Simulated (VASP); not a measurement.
# Mg3O (P6_3/mmc) in VASP: a series of runs, part 2 of 2

VASP 6.6.1. Earlier steps stand in the parts before.

## 4. Single point, PBE

This run uses another cell than the first one, of 19.26 Å³/atom.

Input file INCAR:

```
  PREC = Accurate
  ENCUT = 520
  EDIFF = 1E-6
  ISMEAR = 0
  SIGMA = 0.1
  LREAL = F
  LASPH = T
  NELM = 100
  ALGO = Normal
  ISIF = 2
  LWAVE = F
  LCHARG = T
  GGA = PE
  LELF = T
  LVHAR = T
  NBANDS = 22
```

Input file KPOINTS:

```
Automatic mesh
0
Gamma
  6 6 14
```

Input file POSCAR:

```
Mg3O
1.0
    7.9181075047      0.0000000000      0.0000000000
   -3.9590537523      6.8572822489      0.0000000000
    0.0000000000      0.0000000000      2.8379324797
Mg O
6 2
Direct
    0.2113896287      0.4227792574      0.2500000000
    0.2113896287      0.7886103713      0.2500000000
    0.5772207426      0.7886103713      0.2500000000
    0.7886103713      0.5772207426      0.7500000000
    0.7886103713      0.2113896287      0.7500000000
    0.4227792574      0.2113896287      0.7500000000
    0.3333333333      0.6666666667      0.7500000000
    0.6666666667      0.3333333333      0.2500000000
```

Potentials or basis: VASP PAW PBE potentials, release 64 (Mg, O).

The run is started by

```
$ cat potpaw_PBE.64/Mg/POTCAR potpaw_PBE.64/O/POTCAR > POTCAR
$ mpirun -np 1 vasp_std > vasp.out
```

OUTCAR:

```text
PREC = Accurate
   ENCUT = 520
   EDIFF = 1E-6
   ISMEAR = 0
   LREAL = F
   LASPH = T
   NELM = 100
   ISIF = 2
   GGA = PE

 ion  position               nearest neighbor table
   1  0.211  0.423  0.250-   7 2.19   7 2.19   2 2.90   3 2.90   6 3.23   6 3.23   5 3.23   5 3.23

   2  0.211  0.789  0.250-   7 2.19   7 2.19   1 2.90   3 2.90   6 3.23   6 3.23   4 3.23   4 3.23

   3  0.577  0.789  0.250-   7 2.19   7 2.19   1 2.90   2 2.90   5 3.23   5 3.23   4 3.23   4 3.23

   4  0.789  0.577  0.750-   8 2.19   8 2.19   5 2.90   6 2.90   3 3.23   3 3.23   2 3.23   2 3.23

[... 821 lines left out ...]
  Total       -0.1923416     -0.1923416     -0.2591787     -0.0000000     -0.0000000      0.0000000
  in kB       -1.9998999     -1.9998999     -2.6948487     -0.0000000     -0.0000000      0.0000000
  external PRESSURE =      -2.2315495 kB  Pullay stress =       0.0000000 kB

 VOLUME and BASIS-vectors are now :
 -----------------------------------------------------------------------------
  energy-cutoff  :      520.00
  volume of cell :      154.09
      direct lattice vectors                 reciprocal lattice vectors
     7.918107505  0.000000000  0.000000000     0.126292804  0.072915184  0.000000000
    -3.959053752  6.857282249  0.000000000     0.000000000  0.145830369  0.000000000
     0.000000000  0.000000000  2.837932480     0.000000000  0.000000000  0.352369201

 POSITION                                       TOTAL-FORCE (eV/Angst)
 -----------------------------------------------------------------------------------
      0.00000      2.89912      0.70948         0.000000      0.013480      0.000000
     -1.44835      5.40772      0.70948         0.011674     -0.006740      0.000000
      1.44835      5.40772      0.70948        -0.011674     -0.006740     -0.000000
      3.95905      3.95817      2.12845        -0.000000     -0.013480     -0.000000
      5.40740      1.44956      2.12845        -0.011674      0.006740      0.000000
      2.51071      1.44956      2.12845         0.011674      0.006740      0.000000
     -0.00000      4.57152      2.12845         0.000000      0.000000     -0.000000
      3.95905      2.28576      0.70948         0.000000      0.000000     -0.000000
 -----------------------------------------------------------------------------------
    total drift:                                0.000000     -0.000000      0.000000

  FREE ENERGIE OF THE ION-ELECTRON SYSTEM (eV)
  ---------------------------------------------------
  free  energy   TOTEN  =       -26.0252760680 eV

  energy  without entropy=      -26.0113324327  energy(sigma->0) =      -26.01830425
```

OSZICAR:

```text
N       E                     dE             d eps       ncg     rms          rms(c)
DAV:   1     0.104912306876E+03    0.10491E+03   -0.90490E+03  2464   0.865E+02
DAV:   2    -0.140580355276E+02   -0.11897E+03   -0.11194E+03  3240   0.164E+02
DAV:   3    -0.306329377610E+02   -0.16575E+02   -0.16445E+02  3096   0.643E+01
DAV:   4    -0.308230815379E+02   -0.19014E+00   -0.19007E+00  2886   0.784E+00
DAV:   5    -0.308247105457E+02   -0.16290E-02   -0.16289E-02  3050   0.724E-01    0.119E+01
DAV:   6    -0.261474137457E+02    0.46773E+01   -0.22276E+01  2846   0.270E+01    0.470E+00
DAV:   7    -0.260953293496E+02    0.52084E-01   -0.17642E+00  2698   0.704E+00    0.254E+00
DAV:   8    -0.260564737142E+02    0.38856E-01   -0.59404E-01  2896   0.501E+00    0.134E+00
DAV:   9    -0.260249970785E+02    0.31477E-01   -0.97462E-02  3518   0.197E+00    0.304E-01
DAV:  10    -0.260254708684E+02   -0.47379E-03   -0.11193E-02  2704   0.552E-01    0.874E-02
DAV:  11    -0.260254679192E+02    0.29492E-05   -0.32638E-03  3460   0.321E-01    0.967E-02
DAV:  12    -0.260252817844E+02    0.18613E-03   -0.63147E-04  2960   0.141E-01    0.364E-02
DAV:  13    -0.260252747234E+02    0.70609E-05   -0.13204E-04  2830   0.620E-02    0.461E-03
DAV:  14    -0.260252771397E+02   -0.24163E-05   -0.42290E-06  2764   0.121E-02    0.816E-03
DAV:  15    -0.260252760652E+02    0.10745E-05   -0.50738E-06  2554   0.138E-02    0.519E-04
DAV:  16    -0.260252760680E+02   -0.28494E-08   -0.40178E-07  1484   0.330E-03
   1 F= -.26025276E+02 E0= -.26018304E+02  d E =-.139436E-01
```

Wall time 81 s (1 thread of Intel Xeon 6975P-C (Granite Rapids), shared host); peak memory 0.37 GiB.

Results:

| Quantity | Value |
| --- | --- |
| Free energy | -26.0253 eV |
| Pressure | -0.2 GPa |
| Largest force | 0.013 eV/Å |
| Band gap on the k mesh | zero (bands 12 and 13 overlap by 2.55 eV) |

Forces on the atoms (eV/Å):
```
Mg   0.000  0.013  0.000
Mg   0.012 -0.007  0.000
Mg  -0.012 -0.007  0.000
Mg   0.000 -0.013  0.000
Mg  -0.012  0.007  0.000
Mg   0.012  0.007  0.000
O    0.000  0.000  0.000
O    0.000  0.000  0.000
```

## 5. Single point, PBE, collinear spin, ferromagnetic start

This run uses another cell than the first one, of 19.23 Å³/atom.

Input file INCAR:

```
PREC = Accurate
ENCUT = 520
EDIFF = 1E-6
ISMEAR = 0
SIGMA = 0.1
LREAL = F
LASPH = T
NELM = 150
ALGO = Normal
ISIF = 2
LWAVE = F
LCHARG = F
ISPIN = 2
MAGMOM = 0 0 0 0 0 0 1 1
LORBIT = 11
GGA = PE
NBANDS = 26
```

Input file KPOINTS:

```
Automatic mesh
0
Gamma
  3 3 6
```

Input file POSCAR:

```
Mg3O
1.0
    7.9087524766      0.0000000000      0.0000000000
   -3.9543762383      6.8491805570      0.0000000000
    0.0000000000      0.0000000000      2.8397140659
Mg O
6 2
Direct
    0.2112255554      0.4224511109      0.2500000000
    0.2112255554      0.7887744446      0.2500000000
    0.5775488891      0.7887744446      0.2500000000
    0.7887744446      0.5775488891      0.7500000000
    0.7887744446      0.2112255554      0.7500000000
    0.4224511109      0.2112255554      0.7500000000
    0.3333333333      0.6666666667      0.7500000000
    0.6666666667      0.3333333333      0.2500000000
```

The run is started by

```
$ cat potpaw_PBE.64/Mg/POTCAR potpaw_PBE.64/O/POTCAR > POTCAR
$ mpirun -np 1 vasp_std > vasp.out
```

It took 51 s on 1 thread of Intel Xeon 6975P-C (Granite Rapids), shared host; peak memory 0.37 GiB.

It converged, with:

```yaml
Free_energy: -26.0115 eV
Pressure: -0.2 GPa
Largest_force: 0.015 eV/Å
Band_gap_on_the_k_mesh: zero (filled and empty bands overlap)
Net_moment: 0.00 μB per cell
Valence_electrons_inside_the_program's_atomic_spheres: Mg 0.35; O 5.02
```

Forces on the atoms (eV/Å):
```
Mg   0.000  0.015  0.000
Mg   0.013 -0.007  0.000
Mg  -0.013 -0.007  0.000
Mg   0.000 -0.015  0.000
Mg  -0.013  0.007  0.000
Mg   0.013  0.007  0.000
O    0.000  0.000  0.000
O    0.000  0.000  0.000
```

Levels at points of the mesh, in eV from the Fermi level:
Spin up:
```
           k point  band 10  band 11  band 12  band 13  band 14  band 15
(0.00, 0.00, 0.00)    -2.20    -2.20    -0.87    -0.87     0.28     1.37
(0.00, 0.00, 0.50)    -0.32     1.55     1.55     1.55     1.55     1.91
```
Spin down:
```
           k point  band 8  band 9  band 10  band 11  band 12  band 13  band 14  band 15  band 16  band 17
(0.00, 0.00, 0.00)   -3.27   -3.26    -2.20    -2.20    -0.87    -0.87     0.28     1.37     2.01     3.12
(0.00, 0.00, 0.50)   -4.58   -0.32    -0.32     1.55     1.55     1.55     1.55     1.91     1.91     1.91
```

Caveat: the k points lie up to 0.37 Å⁻¹ apart, too coarse for converged energies and pressures of a metal.

## 6. Relaxation of cell and atoms, PBE

This run uses another cell than the first one, of 19.23 Å³/atom.

Input file INCAR:

```
SYSTEM = Mg3O
ALGO = Normal
EDIFF = 1E-6
EDIFFG = -0.01
ENCUT = 600
GGA = PE
IBRION = 2
ISIF = 3
ISMEAR = 0
LASPH = .True.
LCHARG = .False.
LREAL = .False.
LWAVE = .False.
NELM = 60
NSW = 100
PREC = Accurate
SIGMA = 0.1
```

Input file KPOINTS:

```
k-points
0
Gamma
  6 6 14
  0 0 0
```

POSCAR is that of step 5.

Potentials or basis: VASP PAW PBE potentials, release 64 (Mg, O).

The run is started by

```
$ cat potpaw_PBE.64/Mg/POTCAR potpaw_PBE.64/O/POTCAR > POTCAR
$ mpirun -np 1 vasp_std > vasp.out
```

OUTCAR:

```text
SYSTEM = Mg3O
   EDIFF = 1E-6
   EDIFFG = -0.01
   ENCUT = 600
   GGA = PE
   IBRION = 2
   ISIF = 3
   ISMEAR = 0
   LASPH = .True.
   LREAL = .False.
   NELM = 60
   NSW = 100
   PREC = Accurate

 ion  position               nearest neighbor table
   1  0.211  0.422  0.250-   7 2.19   7 2.19   2 2.90   3 2.90   5 3.22   5 3.22   6 3.22   6 3.22

   2  0.211  0.789  0.250-   7 2.19   7 2.19   3 2.90   1 2.90   4 3.22   4 3.22   6 3.22   6 3.22

   3  0.578  0.789  0.250-   7 2.19   7 2.19   2 2.90   1 2.90   5 3.22   5 3.22   4 3.22   4 3.22

   4  0.789  0.578  0.750-   8 2.19   8 2.19   5 2.90   6 2.90   2 3.22   2 3.22   3 3.22   3 3.22

   5  0.789  0.211  0.750-   8 2.19   8 2.19   6 2.90   4 2.90   1 3.22   1 3.22   3 3.22   3 3.22

   6  0.422  0.211  0.750-   8 2.19   8 2.19   5 2.90   4 2.90   2 3.22   2 3.22   1 3.22   1 3.22

   7  0.333  0.667  0.750-   2 2.19   2 2.19   3 2.19   3 2.19   1 2.19   1 2.19
   8  0.667  0.333  0.250-   5 2.19   5 2.19   6 2.19   6 2.19   4 2.19   4 2.19

  LATTYP: Found a hexagonal cell.
 ALAT       =     7.9087524766
 C/A-ratio  =     0.3590596715

  Lattice vectors:

 A1 = (   7.9087524766,   0.0000000000,   0.0000000000)
 A2 = (  -3.9543762383,   6.8491805570,   0.0000000000)
 A3 = (   0.0000000000,   0.0000000000,   2.8397140659)

Analysis of symmetry for initial positions (statically):
=====================================================================
 Subroutine PRICEL returns:
 Original cell was already a primitive cell.

 Routine SETGRP: Setting up the symmetry group for a
 hexagonal supercell.

 Subroutine GETGRP returns: Found 24 space group operations
 (whereof 12 operations were pure point group operations)
 out of a pool of 24 trial point group operations.

The static configuration has the point symmetry D_3d.
 The point group associated with its full space group is D_6h.

Analysis of symmetry for dynamics (positions and initial velocities):
=====================================================================
 Subroutine PRICEL returns:
 Original cell was already a primitive cell.

 Routine SETGRP: Setting up the symmetry group for a
 hexagonal supercell.

 Subroutine GETGRP returns: Found 24 space group operations
 (whereof 12 operations were pure point group operations)
 out of a pool of 24 trial point group operations.

The dynamic configuration has the point symmetry D_3d.
 The point group associated with its full space group is D_6h.

 Subroutine INISYM returns: Found 24 space group operations
 (whereof 12 operations are pure point group operations),
 and found     1 'primitive' translations

----------------------------------------------------------------------------------------

                                     Primitive cell

  volume of cell :     153.8230

  direct lattice vectors                    reciprocal lattice vectors
[... 147 lines left out ...]
  free energy    TOTEN  =       -26.03005125 eV

  energy without entropy =      -26.01605081  energy(sigma->0) =      -26.02305103

------------------------ aborting loop because EDIFF is reached ----------------------------------------

  FORCE on cell =-STRESS in cart. coord.  units (eV):
  Direction    XX          YY          ZZ          XY          YZ          ZX
  --------------------------------------------------------------------------------------
  -------------------------------------------------------------------------------------
  Total       -0.1679538     -0.1679538     -0.3834725      0.0000000      0.0000000      0.0000000
  in kB       -1.7493597     -1.7493597     -3.9941427      0.0000000      0.0000000      0.0000000
  external PRESSURE =      -2.4976207 kB  Pullay stress =       0.0000000 kB

 VOLUME and BASIS-vectors are now :
 -----------------------------------------------------------------------------
  energy-cutoff  :      600.00
  volume of cell :      153.82
      direct lattice vectors                 reciprocal lattice vectors
     7.908752477  0.000000000  0.000000000     0.126442192  0.073001434  0.000000000
    -3.954376238  6.849180557  0.000000000     0.000000000  0.146002867  0.000000000
     0.000000000  0.000000000  2.839714066     0.000000000  0.000000000  0.352148131

 POSITION                                       TOTAL-FORCE (eV/Angst)
 -----------------------------------------------------------------------------------
     -0.00000      2.89344      0.70993        -0.000000      0.024944     -0.000000
     -1.44858      5.40246      0.70993         0.021603     -0.012472      0.000000
      1.44858      5.40246      0.70993        -0.021603     -0.012472     -0.000000
      3.95438      3.95574      2.12979        -0.000000     -0.024944     -0.000000
      5.40296      1.44672      2.12979        -0.021603      0.012472     -0.000000
      2.50580      1.44672      2.12979         0.021603      0.012472      0.000000
     -0.00000      4.56612      2.12979        -0.000000     -0.000000      0.000000
      3.95438      2.28306      0.70993        -0.000000     -0.000000      0.000000
 -----------------------------------------------------------------------------------
    total drift:                               -0.000000      0.000000     -0.000000

  FREE ENERGIE OF THE ION-ELECTRON SYSTEM (eV)
  ---------------------------------------------------
  free  energy   TOTEN  =       -26.0300512526 eV

  energy  without entropy=      -26.0160508078  energy(sigma->0) =      -26.02305103

--------------------------------------- Ionic step        2  -------------------------------------------

 number of electron      24.0000003 magnetization

 Free energy of the ion-electron system (eV)
  ---------------------------------------------------
  ext. energy  EPLUGINS =         0.00000000
  ---------------------------------------------------
  free energy    TOTEN  =       -26.03076023 eV

  energy without entropy =      -26.01685521  energy(sigma->0) =      -26.02380772

 E-fermi :   2.5892     XC(G=0):  -8.5296

 val. band max:        2.5844287296   @ k =   0.1667   0.0000   0.2857
 cond. band min:       2.6126981777   @ k =   0.3333   0.3333   0.2143
 fundamental gap:      0.0282694481
 Fermi energy:         2.5891876988

 k-point     1 :       0.0000    0.0000    0.0000
  band No.  band energies     occupation
      1     -16.6205      2.00000
      2     -16.5923      2.00000
      3      -3.5350      2.00000
      4      -3.5350      2.00000
      5      -3.0433      2.00000
      6      -3.0433      2.00000
[... 457 lines left out ...]
      4      -3.1642      2.00000
      5      -2.8414      2.00000
      6      -2.5260      2.00000
[... 9 lines left out ...]
     16       6.0228      0.00000
     17       6.2683      0.00000

 [... further k-points ...]

------------------------ aborting loop because EDIFF is reached ----------------------------------------

  FORCE on cell =-STRESS in cart. coord.  units (eV):
  Direction    XX          YY          ZZ          XY          YZ          ZX
  --------------------------------------------------------------------------------------
  -------------------------------------------------------------------------------------
  Total        0.0124626      0.0124626      0.0141858     -0.0000000      0.0000000      0.0000000
  in kB        0.1303718      0.1303718      0.1483987     -0.0000000      0.0000000      0.0000000
  external PRESSURE =       0.1363808 kB  Pullay stress =       0.0000000 kB

 VOLUME and BASIS-vectors are now :
 -----------------------------------------------------------------------------
  energy-cutoff  :      600.00
  volume of cell :      153.16
      direct lattice vectors                 reciprocal lattice vectors
     7.900742358  0.000000000  0.000000000     0.126570385  0.073075446 -0.000000000
    -3.950371179  6.842243591 -0.000000000     0.000000000  0.146150891 -0.000000000
     0.000000000  0.000000000  2.833147323     0.000000000  0.000000000  0.352964349

 POSITION                                       TOTAL-FORCE (eV/Angst)
 -----------------------------------------------------------------------------------
     -0.00000      2.89172      0.70829         0.000000      0.002678     -0.000000
     -1.44607      5.39639      0.70829         0.002319     -0.001339      0.000000
      1.44607      5.39639      0.70829        -0.002319     -0.001339      0.000000
      3.95037      3.95053      2.12486        -0.000000     -0.002678      0.000000
      5.39644      1.44586      2.12486        -0.002319      0.001339     -0.000000
      2.50430      1.44586      2.12486         0.002319      0.001339     -0.000000
     -0.00000      4.56150      2.12486        -0.000000     -0.000000      0.000000
      3.95037      2.28075      0.70829         0.000000      0.000000      0.000000
 -----------------------------------------------------------------------------------
    total drift:                               -0.000000      0.000000     -0.000000

  FREE ENERGIE OF THE ION-ELECTRON SYSTEM (eV)
  ---------------------------------------------------
  free  energy   TOTEN  =       -26.0307602272 eV

  energy  without entropy=      -26.0168552149  energy(sigma->0) =      -26.02380772

 reached required accuracy - stopping structural energy minimisation
```

It took 1.8 min on 1 thread of Intel Xeon 6975P-C (Granite Rapids), shared host; peak memory 0.42 GiB.

What came out:

| Property | Result |
| --- | --- |
| Free energy | -26.0308 eV |
| Relaxed volume | 19.14 Å³/atom |
| Relaxed cell | a = 7.901 Å, b = 7.901 Å, c = 2.833 Å, α = 90.00°, β = 90.00°, γ = 120.00° |
| Space group after relaxing (to 0.1 Å) | P6_3/mmc (No. 194) |
| Energy gained by relaxing | 0.1 meV/atom |
| Ionic steps | 2 |
| Pressure after relaxing | 0.0 GPa |
| Band gap on the k mesh | zero (bands 12 and 13 overlap by 2.55 eV) |

Forces on the atoms (eV/Å):
```
Mg   0.000  0.003  0.000
Mg   0.002 -0.001  0.000
Mg  -0.002 -0.001  0.000
Mg   0.000 -0.003  0.000
Mg  -0.002  0.001  0.000
Mg   0.002  0.001  0.000
O    0.000  0.000  0.000
O    0.000  0.000  0.000
```

Step by step:
```tsv
step	energy change (eV)	largest force (eV/Å)	pressure (GPa)	volume (Å³)
1	0.0000	0.0249	-0.25	153.82
2	-0.0007	0.0027	0.01	153.16
```

Final structure:
```
Mg O
1.0
     7.90074    0.00000    0.00000
    -3.95037    6.84224    0.00000
     0.00000    0.00000    2.83315
Mg O
6 2
Direct
  0.21131 0.42263 0.25000
  0.21131 0.78869 0.25000
  0.57737 0.78869 0.25000
  0.78869 0.57737 0.75000
  0.78869 0.21131 0.75000
  0.42263 0.21131 0.75000
  0.33333 0.66667 0.75000
  0.66667 0.33333 0.25000
```

## 7. Overview

```tsv
task	spin	cell	k mesh	cutoff (eV)	gap on the mesh (eV)	pressure (GPa)	moment (μB)	relaxed volume (Å³/atom)	largest force (eV/Å)
relaxation of cell and atoms	off	relaxed from a = 7.865, b = 7.865, c = 2.851 Å, angles 90.0, 90.0, 120.0°, 8 atoms, atomic positions A	3 × 3 × 6	600	none	0.1	-	19.04	0.03
single point	collinear, ferromagnetic start	a = 6.183, b = 6.183, c = 4.838 Å, angles 90.0, 90.0, 120.0°, 8 atoms, atomic positions B	3 × 3 × 4	520	none	-4.6	0.56	-	0.55
single point	off	a = 7.918, b = 7.918, c = 2.838 Å, angles 90.0, 90.0, 120.0°, 8 atoms, atomic positions C	6 × 6 × 14	520	none	-0.2	-	-	0.01
single point	collinear, ferromagnetic start	a = 7.909, b = 7.909, c = 2.840 Å, angles 90.0, 90.0, 120.0°, 8 atoms, atomic positions D	3 × 3 × 6	520	none	-0.2	0.00	-	0.01
relaxation of cell and atoms	off	relaxed from a = 7.909, b = 7.909, c = 2.840 Å, angles 90.0, 90.0, 120.0°, 8 atoms, atomic positions D	6 × 6 × 14	600	none	0.0	-	19.14	-
```

Alike in all rows: level PBE; potentials or basis VASP PAW PBE potentials, release 64 (Mg, O); smearing gaussian 0.1 eV.

Caveats: some runs use coarse meshes; a moment this small can come from the mesh or the smearing (at least some runs).

Total energies depend on the potentials used, so only differences within one code and one set of settings carry meaning.

The gap in the log of VASP goes by the Fermi energy; the results here count the filled bands.